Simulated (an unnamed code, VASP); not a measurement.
SiO2: VASP beside the unnamed code

```xyz
6
Lattice="-2.4644 2.4644 3.6416 2.4644 -2.4644 3.6416 2.4644 2.4644 -3.6416" Properties=species:S:1:pos:R:3 pbc="T T T"
Si    0.0000    0.0000    0.0000
Si    0.0000    2.4644    1.8208
O     1.2322    2.9518    2.7312
O     0.4873    1.2322    0.9104
O    -1.2322    1.9771    2.7312
O    -0.4873    3.6966    0.9104
```

Alike in both runs: task single point; functional LDA; k mesh 6 × 6 × 6; non-collinear spin, spin-orbit coupling.

```csv
,VASP,unnamed code
version,VASP 6.6.1,unnamed code
potentials or method,"VASP PAW LDA potentials, release 64 (Si, O)","scalar-relativistic, plane waves, PAW"
plane-wave cutoff (eV),600,420
occupations,"gaussian, width 0.01 eV",fixed
valence electrons in the cell,32,32
```

The unnamed code gave:

| Quantity | Value |
| --- | --- |
| pressure (GPa) | 0.0 |
| rms of the force components (eV/Å) | 0.000 |

**Question.** Which values does VASP return?

**Answer.** Pressure (GPa): 0.3; rms of the force components (eV/Å): 0.011.

LDA's correlation is that of Perdew and Zunger in VASP and of Perdew and Wang (1992) in the unnamed code. Atom by atom the forces differ by 0.011 eV/Å (rms over components).

Time and hardware:

|  | VASP | unnamed code |
| --- | --- | --- |
| wall time | not given | 9.2 s |
| run on | 1 core | 2 threads |
| processor | virtual AMD Turin | AMD EPYC 7B13 (Zen 3) |
| launch command | `mpirun -np 1 vasp_ncl > vasp.out` | `dft run input.yaml --threads 2 --pin off --max-ram 7168MiB --backend cpu --events-out ev --progress --plain --runs-dir out` |

Each time is that of a single run on a shared host, so it is rough. A run may also have computed things that aren't shown. The unnamed code was a development build.
